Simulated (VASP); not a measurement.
Set up this calculation in VASP 6.6.1, as the native input.

```yaml
Task: single point
Functional: LDA
Potentials_or_basis: VASP PAW LDA potentials, release 64 (Si, Zr_sv, O)
Cutoff: 600 eV
k_mesh: 4 × 4 × 4
Occupations: gaussian, width 0.1 eV
Spin: no spin polarisation
Dipole_correction: no
Further_INCAR_settings: ALGO = Normal; EDIFF = 1e-06; NBANDS = 56
```

The structure of Zr3SiO8 lies in POSCAR:

```
Zr3SiO8
1.0
    4.9740627711      0.0002055858     -0.0001639257
    0.0001971292      4.9711039053     -0.0002627643
   -0.0001580597     -0.0002642303      4.9710026625
Si Zr O
1 3 8
Direct
   -0.0000121405      0.2500152784      0.2043274946
    0.5000413342      0.2499957615      0.7042999771
    0.4999933058      0.7500117052      0.2043297179
    1.0000138963      0.7500074688      0.7043422646
    0.3037856425     -0.0537620342      0.5081229736
    0.1937240123      0.0560399469      1.0104513185
    0.6962132697      0.5537498966      0.5080448254
    0.8062433344      0.4439220063      1.0103912910
    0.3038123140      0.5537208795      0.9005696649
    0.1937665241      0.4439312752      0.3982475415
    0.8062225683      1.0561352081      0.3982621928
    0.6961959388      0.9462326078      0.9006107381
```

These files were run (other wordings do the same):

INCAR

```
SYSTEM = Zr3SiO8
ALGO     = Normal         ! electronic algorithm
EDIFF    = 1E-6           ! SCF threshold, eV
ENCUT    = 600            ! plane-wave cutoff, eV
GGA_COMPAT= .False.      
ISIF     = 2              ! what is computed and relaxed
ISMEAR   = 0              ! smearing method
LASPH    = .True.         ! aspherical terms in the spheres
LCHARG   = .False.        ! write CHGCAR
LREAL    = .False.        ! projectors in reciprocal space
LWAVE    = .False.        ! write WAVECAR
NBANDS   = 56             ! bands
NELM     = 120            ! most SCF steps
PREC     = Accurate       ! precision mode
SIGMA    = 0.1            ! smearing width, eV
```

KPOINTS

```
k-points
0
Gamma
  4 4 4
  0 0 0
```

Potentials or basis: VASP PAW LDA potentials, release 64 (Si, Zr_sv, O).

Launch:

```sh
$ cat potpaw_LDA.64/Si/POTCAR potpaw_LDA.64/Zr_sv/POTCAR potpaw_LDA.64/O/POTCAR > POTCAR
$ mpirun -np 1 vasp_std > vasp.out
```

It gave:

| Quantity | Value |
| --- | --- |
| Pressure | 0.3 GPa |
| Largest force | 0.067 eV/Å |
| Band gap on the k mesh | 3.97 eV (least direct gap 4.02 eV) |

Wall time 6.6 min on 1 thread of Oxide Virtual Turin-like Processor (shared host), peak memory 0.32 GiB.
